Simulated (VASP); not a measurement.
Sc: single point with LDA

Sc:

```
Sc
1.0
    -1.83873    1.83873    1.83873
     1.83873   -1.83873    1.83873
     1.83873    1.83873   -1.83873
Sc
1
Direct
  0.00000 0.00000 0.00000
```

This isn't the form of Sc at room conditions, which is hcp.

```yaml
Program: VASP 6.6.1
Task: single point
Functional: LDA
Potentials_or_basis: VASP PAW LDA potentials, release 64 (Sc_sv)
Cutoff: 520 eV
k_mesh: 13 × 13 × 13
Occupations: fermi-dirac, width 0.05 eV
Spin: no spin polarisation
```

```
Pressure               : -4.6 GPa
Band gap on the k mesh : zero (an odd number of electrons rules out a gap without spin polarisation)
```

Levels at points of the mesh, in eV from the Fermi level:
```tsv
k point	band 1	band 2	band 3	band 4	band 5	band 6	band 7	band 8	band 9	band 10
(0.00, 0.00, 0.00)	-48.99	-27.74	-27.74	-27.74	-5.17	1.37	1.37	1.37	2.80	2.80
```

It took 21 s on 1 thread of AMD EPYC 7R13 Processor (Zen 3) (shared host), peak memory 0.11 GiB.

Caveat: the cell stands under tension.
